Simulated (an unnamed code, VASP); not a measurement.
## One calculation of YHg, two programs

INCAR

```
SYSTEM = YHg
PREC = Accurate
ENCUT = 520
EDIFF = 1E-6
ISMEAR = 0
SIGMA = 0.15
LREAL = .FALSE.
LASPH = .TRUE.
NELM = 80
ALGO = Fast
ISIF = 2
LWAVE = .FALSE.
LCHARG = .TRUE.
LELF = .TRUE.
LVHAR = .TRUE.
NBANDS = 18
```

File KPOINTS:

```
regular mesh
0
G
  14 14 14
  0 0 0
```

The input POSCAR:

```
YHg
1.0
    3.6820000000      0.0000000000      0.0000000000
    0.0000000000      3.6820000000      0.0000000000
    0.0000000000      0.0000000000      3.6820000000
Y Hg
1 1
Direct
    0.5000000000      0.5000000000      0.5407387290
    0.0000000000      0.0000000000      0.0000000000
```

Input for the unnamed code:

```yaml
crystal:
  lattice:
    - [3.682, 0.0, 0.0]
    - [0.0, 3.682, 0.0]
    - [0.0, 0.0, 3.682]
  atoms:
    - { symbol: "Y", position: [0.5, 0.5, 0.540738729] }
    - { symbol: Hg, position: [0.0, 0.0, 0.0] }
basis:
  ecutwfc: 420
kpoints:
  mp_grid: { grid: [14, 14, 14] }
hamiltonian:
  xc: lda
scf:
  occupations: { method: gaussian, width: 0.15 }
output:
  forces: true
  stress: true
  eigenvalues: true
```

Change from the starting cell: all Y atoms moved +0.150 Å, as atom 1 along Cartesian [0 0 1].

Alike in both runs: task single point; functional LDA; k mesh 14 × 14 × 14; occupations gaussian, width 0.15 eV; no spin polarisation.

```csv
,VASP,unnamed code
version,VASP 6.6.1,unnamed code
potentials or method,"VASP PAW LDA potentials, release 64 (Y_sv, Hg)","scalar-relativistic, plane waves, PAW"
plane-wave cutoff (eV),520,420
valence electrons in the cell,23,31
```

VASP gave:

| Property | Result |
| --- | --- |
| gap on the k mesh at the Fermi level (eV) | none |
| pressure (GPa) | -2.9 |
| traceless stress, the component that is largest in VASP (GPa) | -0.12 |
| rms of the force components (eV/Å) | 0.166 |

Task: Estimate the unnamed code's values.

Result: gap on the k mesh at the Fermi level (eV): none; pressure (GPa): -3.1; traceless stress, the component that is largest in VASP (GPa): -0.12; rms of the force components (eV/Å): 0.160.

LDA's correlation is that of Perdew and Zunger in VASP and of Perdew and Wang (1992) in the unnamed code. Atom by atom the forces differ by 0.006 eV/Å (rms over components). A gap of «none» marks a metal or a gap that the smearing closes. VASP's potentials hold 23 valence electrons a cell and the unnamed code's 31, so a difference there can come from the potentials and not from the codes.

Neither program's run includes spin-orbit coupling.

Time and hardware:

|  | unnamed code | VASP |
| --- | --- | --- |
| wall time | 7.5 s | not given |
| run on | 1 thread | 1 core |
| processor | not recorded | Intel Xeon 6975P-C (Granite Rapids) |
| launch command | `dft run input.yaml --threads 1 --pin off --max-ram 1228MiB --backend cpu --events-out ev --progress --plain --runs-dir out` | `mpirun -np 1 vasp_std > vasp.out` |

Each time is that of a single run on a shared host, so it is rough. A run may also have computed things that aren't shown. The unnamed code was a development build. These times show the scale of the cost.
